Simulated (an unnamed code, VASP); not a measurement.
# One calculation of Zn5Sn7Ru4, two programs

```
CELL_PARAMETERS angstrom
6.76560 0.29515 0.19618
0.26940 6.59406 -0.62994
0.18938 -0.65852 6.77205
ATOMIC_POSITIONS crystal
Zn 0.02698 0.06624 0.04437
Zn 0.20753 0.77406 0.17698
Zn 0.42777 0.40935 0.57196
Zn 0.49963 0.65139 0.33484
Zn 0.78864 0.21372 0.82494
Ru 0.53972 0.56503 0.93989
Ru 0.71127 0.28047 0.26523
Ru 0.10620 0.52548 0.42833
Ru 0.19550 0.23558 0.77319
Sn 0.63685 0.92522 0.06713
Sn 0.92504 0.52227 0.07277
Sn 0.03022 0.13133 0.44173
Sn 0.34919 0.30732 0.12260
Sn 0.55981 0.02631 0.56167
Sn 0.22936 0.78237 0.74980
Sn 0.77075 0.59492 0.62193
```

Alike in both runs: functional PBEsol; k mesh 3 × 3 × 3; occupations gaussian, width 0.1 eV; no spin polarisation.

The unnamed code relaxed the structure, and its values are those at the end. VASP's run is a single point on that final structure, the one shown.

|  | VASP | unnamed code |
| --- | --- | --- |
| version | VASP 6.6.1 | unnamed code |
| potentials or method | VASP PAW PBE potentials, release 64 (Zn, Ru_pv, Sn_d) | scalar-relativistic, plane waves, PAW |
| plane-wave cutoff (eV) | 520 | 420 |
| valence electrons in the cell | 214 | 222 |

```csv
,VASP,unnamed code,unnamed code less VASP
gap on the k mesh at the Fermi level (eV),none,none,-
pressure (GPa),0.1,0.0,-0.14
rms of the force components (eV/Å),0.013,0.011,-0.0023
```

VASP's potentials were made for PBE, not for PBEsol. A gap of «none» marks a metal or a gap that the smearing closes. VASP's potentials hold 214 valence electrons a cell and the unnamed code's 222, so a difference there can come from the potentials and not from the codes.

Cost of the runs:

|  | unnamed code | VASP |
| --- | --- | --- |
| wall time | 71 s | not given |
| run on | 4 threads | 1 core |
| processor | AMD EPYC 9R45 (Zen 5) | Intel Xeon Platinum 8559C (Emerald Rapids) |
| launch command | `dft run input.yaml --threads 4 --pin off --max-ram 9216MiB --backend cpu --events-out ev --progress --plain --runs-dir out` | `mpirun -np 1 vasp_std > vasp.out` |

Each run was timed once on a shared host, so it is rough. The unnamed code's time covers its whole relaxation, of 10 steps. The unnamed code was a development build.
